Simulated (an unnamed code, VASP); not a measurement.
# PtS2: VASP beside the unnamed code

```
Pt S
1.0
     3.78259    0.00000    0.00000
    -1.89130    3.27582    0.00000
     0.00000    0.00000    6.27305
Pt S
1 2
Cartesian
  0.0000 0.0000 0.0000
  0.0000 2.1839 1.1853
  1.8913 1.0919 5.0877
```

Alike in both runs: task relaxation of the atoms; functional PBE; k mesh 12 × 12 × 6; occupations gaussian, width 0.05 eV; no spin polarisation.

```csv
,VASP,unnamed code
version,VASP 6.6.1,unnamed code
potentials or method,"VASP PAW PBE potentials, release 64 (Pt, S)","scalar-relativistic, plane waves, PAW"
plane-wave cutoff (eV),520,420
valence electrons in the cell,22,30
```

```csv
,VASP,unnamed code,unnamed code less VASP
"gap on the k mesh at the Fermi level, each at its own relaxed structure (eV)",1.07,1.07,+0.002
```

VASP's potentials hold 22 valence electrons a cell and the unnamed code's 30, so a difference there can come from the potentials and not from the codes. The unnamed code's warnings: stress scf threshold loose.

Neither program's run includes spin-orbit coupling.

How long it took:

- unnamed code: 80 s of wall time on 1 thread of an Arm Neoverse N1, started by `dft run input.yaml --threads 1 --pin off --max-ram 2048MiB --backend cpu --events-out ev --progress --plain --runs-dir out`.

Each run was timed once on a host shared with other jobs, which can slow it. The unnamed code's time covers its whole relaxation, of 5 steps. The unnamed code was a development build. These times show the scale of the cost.
